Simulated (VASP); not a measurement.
# MoS2 (P-3m1) in VASP: notebook, part 2 of 2

VASP 6.6.1.

## 3. Single point, PBE+D3(BJ)

This run uses another cell than the first one, of 17.64 Å³/atom.

Contents of INCAR:

```
ALGO = Normal ; EDIFF = 1E-6
ENCUT = 500 ; GGA = PE
GGA_COMPAT = False ; ISIF = 2
ISMEAR = 0 ; IVDW = 12
LASPH = True ; LCHARG = False
LREAL = False ; LWAVE = False
NBANDS = 49 ; NELM = 120
PREC = Accurate ; SIGMA = 0.15
```

Contents of KPOINTS:

```
k-points
0
Gamma
  14 14 3
```

Contents of POSCAR:

```
MoS2
1.0
   -3.1342106946      0.0000000000      0.0000000000
   -1.5671053473     -2.7143060823      0.0000000000
    0.0000000000      0.0000000000     18.6635570258
Mo S
3 6
Direct
    0.6666666667      0.6666666667      0.1595385717
    1.0000000000      0.0000000000      0.7976290493
    0.3333333333      0.3333333333      0.4785838105
    0.6666666667      0.6666666667      0.8834926944
    0.0000000000      1.0000000000      0.5644474556
    0.3333333333      0.3333333333      0.2454022168
    0.6666666667      0.6666666667      0.3927201654
    1.0000000000      0.0000000000      0.0736749266
    0.3333333333      0.3333333333      0.7117654042
```

Potentials or basis: VASP PAW PBE potentials, release 64 (Mo_sv, S).

On the command line:

```
$ cat potpaw_PBE.64/Mo_sv/POTCAR potpaw_PBE.64/S/POTCAR > POTCAR
$ mpirun -np 1 vasp_std > vasp.out
```

OUTCAR:

```text
EDIFF = 1E-6
   ENCUT = 500
   GGA = PE
   ISIF = 2
   ISMEAR = 0
   IVDW = 12
   LASPH = True
   LREAL = False
   NELM = 120
   PREC = Accurate
 IVDW          = 12

 ion  position               nearest neighbor table
   1  0.667  0.667  0.160-   6 2.42   8 2.42   6 2.42   8 2.42   8 2.42   6 2.42
   2  0.000  0.000  0.798-   4 2.42   9 2.42   4 2.42   9 2.42   4 2.42   9 2.42
   3  0.333  0.333  0.479-   7 2.42   7 2.42   5 2.42   5 2.42   5 2.42   7 2.42
   4  0.667  0.667  0.883-   2 2.42   2 2.42   2 2.42
   5  0.000  0.000  0.564-   3 2.42   3 2.42   3 2.42
   6  0.333  0.333  0.245-   1 2.42   1 2.42   1 2.42
   7  0.667  0.667  0.393-   3 2.42   3 2.42   3 2.42
   8  0.000  0.000  0.074-   1 2.42   1 2.42   1 2.42
   9  0.333  0.333  0.712-   2 2.42   2 2.42   2 2.42

  LATTYP: Found a hexagonal cell.
 ALAT       =     3.1342106946
 C/A-ratio  =     5.9547869766

  Lattice vectors:

 A1 = (   1.5671053473,   2.7143060823,   0.0000000000)
 A2 = (  -3.1342106946,   0.0000000000,   0.0000000000)
 A3 = (   0.0000000000,   0.0000000000,  18.6635570258)

Analysis of symmetry for initial positions (statically):
=====================================================================
 Subroutine PRICEL returns:
 Original cell was already a primitive cell.

 Routine SETGRP: Setting up the symmetry group for a
 hexagonal supercell.

 Subroutine GETGRP returns: Found 12 space group operations
 (whereof  6 operations were pure point group operations)
 out of a pool of 24 trial point group operations.

The static configuration has the point symmetry C_3v.
 The point group associated with its full space group is D_3d.

Analysis of symmetry for dynamics (positions and initial velocities):
=====================================================================
 Subroutine PRICEL returns:
 Original cell was already a primitive cell.

 Routine SETGRP: Setting up the symmetry group for a
 hexagonal supercell.

 Subroutine GETGRP returns: Found 12 space group operations
 (whereof  6 operations were pure point group operations)
 out of a pool of 24 trial point group operations.

The dynamic configuration has the point symmetry C_3v.
 The point group associated with its full space group is D_3d.

 Subroutine INISYM returns: Found 12 space group operations
 (whereof  6 operations are pure point group operations),
 and found     1 'primitive' translations

----------------------------------------------------------------------------------------

                                     Primitive cell

  volume of cell :     158.7747

  direct lattice vectors                    reciprocal lattice vectors
    -3.134210695  0.000000000  0.000000000    -0.319059597  0.184209144  0.000000000
    -1.567105347 -2.714306082  0.000000000     0.000000000 -0.368418288  0.000000000
     0.000000000  0.000000000 18.663557026     0.000000000  0.000000000  0.053580354

  length of vectors
     3.134210695  3.134210695 18.663557026     0.368418288  0.368418288  0.053580354

  position of ions in fractional coordinates (direct lattice)
     0.666666667  0.666666667  0.159538572
     0.000000000  0.000000000  0.797629049
[... 43 lines left out ...]

 Found     64 irreducible k-points:

 Following reciprocal coordinates:
            Coordinates               Weight
  0.000000  0.000000  0.000000      1.000000
  0.071429  0.000000  0.000000      6.000000
  0.142857  0.000000  0.000000      6.000000
  0.214286  0.000000  0.000000      6.000000
  0.285714 -0.000000  0.000000      6.000000
  0.357143  0.000000  0.000000      6.000000
[... 16 lines left out ...]
 -0.428571  0.285714  0.000000      6.000000
 -0.357143  0.285714  0.000000      6.000000
 [... further k-points ...]
   k-points           NKPTS =     64   k-points in BZ     NKDIM =     64   number of bands    NBANDS=     49
   number of dos      NEDOS =    301   number of ions     NIONS =      9
   total plane-waves  NPLWV =  80640
   dimension x,y,z NGX =    24 NGY =   24 NGZ =  140
   dimension x,y,z NGXF=    48 NGYF=   48 NGZF=  280
   ions per type =               3   6
   NGX,Y,Z   is equivalent  to a cutoff of  12.73, 12.73, 12.47 a.u.
   NGXF,Y,Z  is equivalent  to a cutoff of  25.46, 25.46, 24.94 a.u.
 SYSTEM =  unknown system
   PREC   = accura    normal or accurate (medium, high low for compatibility)
   ISTART =      0    job   : 0-new  1-cont  2-samecut
   ICHARG =      2    charge: 1-file 2-atom 10-const
   ISPIN  =      1    spin polarized calculation?
   LNONCOLLINEAR =      F non collinear calculations
   LSORBIT =      F    spin-orbit coupling
   LASPH  =      T    aspherical Exc in radial PAW
   ENCUT  =  500.0 eV  36.75 Ry    6.06 a.u.   5.71  5.71 34.03*2*pi/ulx,y,z
   NELM   =    120;   NELMIN=  2; NELMDL= -5     # of ELM steps
   EDIFF  = 0.1E-05   stopping-criterion for ELM
   LREAL  =      F    real-space projection
[... 7 lines left out ...]
   TEBEG  =    0.0;   TEEND  =   0.0 temperature during run
   PSTRESS=    0.0 pullay stress
   NELECT =      78.0000    total number of electrons
   NUPDOWN=      -1.0000    fix difference up-down
   EMIN   =  10.00;   EMAX   =-10.00  energy-range for DOS
   EFERMI =   0.00;   METHOD = LEGACY
   ISMEAR =     0;   SIGMA  =   0.15  broadening in eV -4-tet -1-fermi 0-gaus
   EFERMI_NEDOS =   21; number of points for ismear=-14 and -15
   IALGO  =     38    algorithm
   IMIX   =      4    mixing-type and parameters
     AMIX     =   0.40;   BMIX     =  1.00
     AMIX_MAG =   1.60;   BMIX_MAG =  1.00
  volume/ion in A,a.u.               =      17.64       119.05
  Fermi-wavevector in a.u.,A,eV,Ry     =   1.291752  2.441058 22.703006  1.668624
  Thomas-Fermi vector in A             =   2.423503
   LORBIT       =      0    0 simple, 1 ext, 2 COOP (PROOUT), +10 PAW based schemes
   GGA     = PE    functional components
   LHFCALC =     F    Hartree Fock is set to
   AEXX    =    0.0000 exact exchange contribution
   IVDW    =    12    specifies the selected vdW correction
   LEPSILON=     F    determine dielectric tensor
   LRPA    =     F    only Hartree local field effects (RPA)
 non-spin polarized calculation
 Gauss-broadening in eV      SIGMA  =   0.15
  energy-cutoff  :      500.00
  volume of cell :      158.77
 maximum number of plane-waves:      4064
   NGX = 11   NGY = 11   NGZ = 69

 number of electron      78.0000000 magnetization

 Free energy of the ion-electron system (eV)
  ---------------------------------------------------
  ext. energy  EPLUGINS =         0.00000000
  ---------------------------------------------------
  free energy    TOTEN  =       -62.92614058 eV

  energy without entropy =      -62.89813540  energy(sigma->0) =      -62.91213799

 E-fermi :   7.8193     XC(G=0): -10.8929

 val. band max:        7.8078474046   @ k =   0.2857   0.1429   0.3333
 cond. band min:       7.8383069274   @ k =   0.4286   0.2143   0.0000
 fundamental gap:      0.0304595227
 Fermi energy:         7.8192565655

 k-point     1 :       0.0000    0.0000    0.0000
  band No.  band energies     occupation
      1     -53.9001      2.00000
      2     -53.9001      2.00000
      3     -53.8570      2.00000
      4     -27.9900      2.00000
      5     -27.9900      2.00000
      6     -27.9532      2.00000
[... 1237 lines left out ...]
     48      11.0288      0.00000
     49      11.3303      0.00000

 [... further k-points ...]

------------------------ aborting loop because EDIFF is reached ----------------------------------------

 Edisp (eV)   -3.88763

 E8    (eV) :    -1.5711

  FORCE on cell =-STRESS in cart. coord.  units (eV):
  Direction    XX          YY          ZZ          XY          YZ          ZX
  --------------------------------------------------------------------------------------
  -------------------------------------------------------------------------------------
  Total      -0.08256    -0.08256    -0.61001     0.00000    -0.00000     0.00000
  in kB      -0.83313    -0.83313    -6.15551     0.00000    -0.00000     0.00000
  external pressure =       -2.61 kB  Pullay stress =        0.00 kB

 VOLUME and BASIS-vectors are now :
 -----------------------------------------------------------------------------
  energy-cutoff  :      500.00
  volume of cell :      158.77
      direct lattice vectors                 reciprocal lattice vectors
    -3.134210695  0.000000000  0.000000000    -0.319059597  0.184209144  0.000000000
    -1.567105347 -2.714306082  0.000000000     0.000000000 -0.368418288  0.000000000
     0.000000000  0.000000000 18.663557026     0.000000000  0.000000000  0.053580354

 POSITION                                       TOTAL-FORCE (eV/Angst)
 -----------------------------------------------------------------------------------
     -3.13421     -1.80954      2.97756        -0.000000     -0.000000     -0.030249
      0.00000      0.00000     14.88660        -0.000000      0.000000      0.030249
     -1.56711     -0.90477      8.93208         0.000000      0.000000      0.000000
     -3.13421     -1.80954     16.48912         0.000000      0.000000      0.136643
      0.00000      0.00000     10.53460        -0.000000     -0.000000     -0.005652
     -1.56711     -0.90477      4.58008        -0.000000     -0.000000      0.013352
     -3.13421     -1.80954      7.32956         0.000000      0.000000      0.005652
      0.00000      0.00000      1.37504        -0.000000     -0.000000     -0.136643
     -1.56711     -0.90477     13.28407        -0.000000      0.000000     -0.013352
 -----------------------------------------------------------------------------------
    total drift:                                0.000000      0.000000     -0.000000

  FREE ENERGIE OF THE ION-ELECTRON SYSTEM (eV)
  ---------------------------------------------------
  free  energy   TOTEN  =       -66.8137700831 eV

  energy  without entropy=      -66.7857649039  energy(sigma->0) =      -66.79976749
```

It took 12 min on 1 thread of Oxide Virtual Turin-like, shared host; peak memory 0.46 GiB.

Results:

| Item | Value |
| --- | --- |
| Free energy | -66.8138 eV |
| Pressure | -0.3 GPa |
| Largest force | 0.137 eV/Å |
| Band gap on the k mesh | zero (bands 39 and 40 overlap by 0.42 eV) |
| Dispersion energy per atom | -0.432 eV |

Forces on the atoms (eV/Å):
```
Mo   0.000  0.000 -0.030
Mo   0.000  0.000  0.030
Mo   0.000  0.000  0.000
S    0.000  0.000  0.137
S    0.000  0.000 -0.006
S    0.000  0.000  0.013
S    0.000  0.000  0.006
S    0.000  0.000 -0.137
S    0.000  0.000 -0.013
```

The gap in the log of VASP goes by the Fermi energy; the results here count the filled bands.